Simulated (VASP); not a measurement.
Wanted: the native input for a VASP 6.6.1 run.

```yaml
Task: single point
Functional: PBE
Potentials_or_basis: VASP PAW PBE potentials, release 64 (Mg, Se)
Cutoff: 520 eV
k_mesh: 2 × 2 × 2
Occupations: gaussian, width 0.1 eV
Spin: no spin polarisation
Dipole_correction: no
Further_INCAR_settings: ALGO = Normal; EDIFF = 1e-06; NBANDS = 11
```

The structure of MgSe lies in POSCAR:

```
MgSe
1.0
    0.0000000000      2.9689276942      2.9689276942
    2.9689276942      0.0000000000      2.9689276942
    2.9689276942      2.9689276942      0.0000000000
Mg Se
1 1
Direct
    0.1147127970      0.4808854061      0.2909400595
    0.3673102252      0.7230868250      0.5441205265
```

One way to write it, as run:

INCAR

```
PREC = Accurate
ENCUT = 520
EDIFF = 1E-6
ISMEAR = 0
SIGMA = 0.1
LREAL = False
LASPH = True
NELM = 120
ALGO = Normal
ISIF = 2
LWAVE = False
LCHARG = False
GGA = PE
NBANDS = 11
GGA_COMPAT = False
```

KPOINTS

```
regular mesh
0
Gamma
  2 2 2
```

Potentials or basis: VASP PAW PBE potentials, release 64 (Mg, Se).

The run is started by

```console
$ cat potpaw_PBE.64/Mg/POTCAR potpaw_PBE.64/Se/POTCAR > POTCAR
$ mpirun -np 1 vasp_std > vasp.out
```

It gave:

```
Pressure               : 4.5 GPa
Largest force          : 0.128 eV/Å
Band gap on the k mesh : 2.53 eV, direct
```

Caveat: the k points lie up to 0.92 Å⁻¹ apart.

It used 10 s of CPU time on 1 thread of AMD EPYC 7R13 Processor (Zen 3), with other jobs on the host.
